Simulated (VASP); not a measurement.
Here is a VASP 6.6.1 calculation.

INCAR

```
SYSTEM = S
ALGO = Normal
EDIFF = 1E-6
ENCUT = 520
GGA = RP
ISIF = 2
ISMEAR = -1
LASPH = .TRUE.
LCHARG = .TRUE.
LELF = .TRUE.
LREAL = Auto
LUSENCCL = .FALSE.
LVHAR = .TRUE.
LWAVE = .FALSE.
NBANDS = 118
NELM = 80
PREC = Accurate
SIGMA = 0.05
```

KPOINTS

```
k-points
0
G
  3 3 3
  0 0 0
```

File POSCAR:

```
S
1.0
    0.0000000000      8.1258485025     13.7968617374
    6.7589509836      0.0000000000     13.7968617374
    6.7589509836      8.1258485025      0.0000000000
S
32
Direct
    0.3617126602      0.4531649781      0.5134573637
    0.6716649980      0.5134573637      0.4531649781
    0.5134573637      0.6716649980      0.3617126602
    0.4531649781      0.3617126602      0.6716649980
    0.5783350020      0.7365426363      0.7968350219
    0.7365426363      0.5783350020      0.8882873398
    0.7968350219      0.8882873398      0.5783350020
    0.8882873398      0.7968350219      0.7365426363
    0.2502988039      0.3370947219      0.5035203015
    0.9090861726      0.5035203015      0.3370947219
    0.5035203015      0.9090861726      0.2502988039
    0.3370947219      0.2502988039      0.9090861726
    0.3409138274      0.7464796985      0.9129052781
    0.7464796985      0.3409138274      0.9997011961
    0.9129052781      0.9997011961      0.3409138274
    0.9997011961      0.9129052781      0.7464796985
    0.4100870557      0.3107347516      0.4212618836
    0.8579163091      0.4212618836      0.3107347516
    0.4212618836      0.8579163091      0.4100870557
    0.3107347516      0.4100870557      0.8579163091
    0.3920836909      0.8287381164      0.9392652484
    0.8287381164      0.3920836909      0.8399129443
    0.9392652484      0.8399129443      0.3920836909
    0.8399129443      0.9392652484      0.8287381164
    0.8484214140      0.6583216730      0.1983852463
    0.6583216730      0.8484214140      0.2948716667
    0.1983852463      0.2948716667      0.8484214140
    0.2948716667      0.1983852463      0.6583216730
    0.5916783270      0.4015785860      0.9551283333
    0.0516147537      0.9551283333      0.4015785860
    0.9551283333      0.0516147537      0.5916783270
    0.4015785860      0.5916783270      0.0516147537
```

Potentials or basis: VASP PAW PBE potentials, release 64 (S).

Run with:

```bash
$ cat potpaw_PBE.64/S/POTCAR > POTCAR
$ mpirun -np 1 vasp_std > vasp.out
```

(1) Predict the largest force.

(2) What does it give for the band gap on the k mesh?

## Answers

(1) 0.151 eV/Å.

(2) 2.92 eV (least direct gap 2.94 eV).

Caveat: the PAW data sets were made with another functional, which shifts forces and pressure a little.

The RPBE single point behind this (32 atoms in its input) took 5.2 min (wall time) on one NVIDIA H100 GPU, with one MPI rank of AMD EPYC 7R13 (Zen 3). The host and GPU were shared with other jobs.
